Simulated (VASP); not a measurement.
Wanted: the native input for a VASP 6.6.1 run.

```yaml
Task: single point
Functional: PBE
Potentials_or_basis: VASP PAW PBE potentials, release 64 (Ti_sv)
Cutoff: 500 eV
k_mesh: 16 × 16 × 16
Occupations: fermi-dirac, width 0.1 eV
Spin: no spin polarisation
Dipole_correction: no
Further_INCAR_settings: ALGO = Normal; EDIFF = 1e-06; NBANDS = 12
```

The structure of Ti lies in POSCAR:

```
Ti
1.0
   -1.5438924063      1.5438924063      1.5438924063
    1.5438924063     -1.5438924063      1.5438924063
    1.5438924063      1.5438924063     -1.5438924063
Ti
1
Direct
    0.0000000000      0.0000000000      0.0000000000
```

This isn't the form of Ti at room conditions, which is hcp.

These files were run (other wordings do the same):

INCAR

```
SYSTEM = Ti
PREC     = Accurate       ! precision mode
ENCUT    = 500            ! plane-wave cutoff, eV
EDIFF    = 1E-6           ! SCF threshold, eV
ISMEAR   = -1             ! smearing method
SIGMA    = 0.1            ! smearing width, eV
LREAL    = .False.        ! projectors in reciprocal space
LASPH    = .True.         ! aspherical terms in the spheres
NELM     = 120            ! most SCF steps
ALGO     = Normal         ! electronic algorithm
ISIF     = 2              ! what is computed and relaxed
LWAVE    = .False.        ! write WAVECAR
LCHARG   = .False.        ! write CHGCAR
GGA      = PE             ! functional
NBANDS   = 12             ! bands
GGA_COMPAT= .False.
```

KPOINTS

```
regular mesh
0
Gamma
  16 16 16
  0 0 0
```

Potentials or basis: VASP PAW PBE potentials, release 64 (Ti_sv).

The run is started by

```console
$ cat potpaw_PBE.64/Ti_sv/POTCAR > POTCAR
$ mpirun -np 1 vasp_std > vasp.out
```

Results of the run:

```json
{"Pressure": "21.7 GPa", "Band gap on the k mesh": "zero (bands 6 and 7 overlap by 1.90 eV)"}
```

Caveat: the cell stands under pressure.

Wall time 15 s on 1 thread of Intel(R) Xeon(R) Platinum 8488C (Sapphire Rapids), on a shared host, peak memory 0.14 GiB.
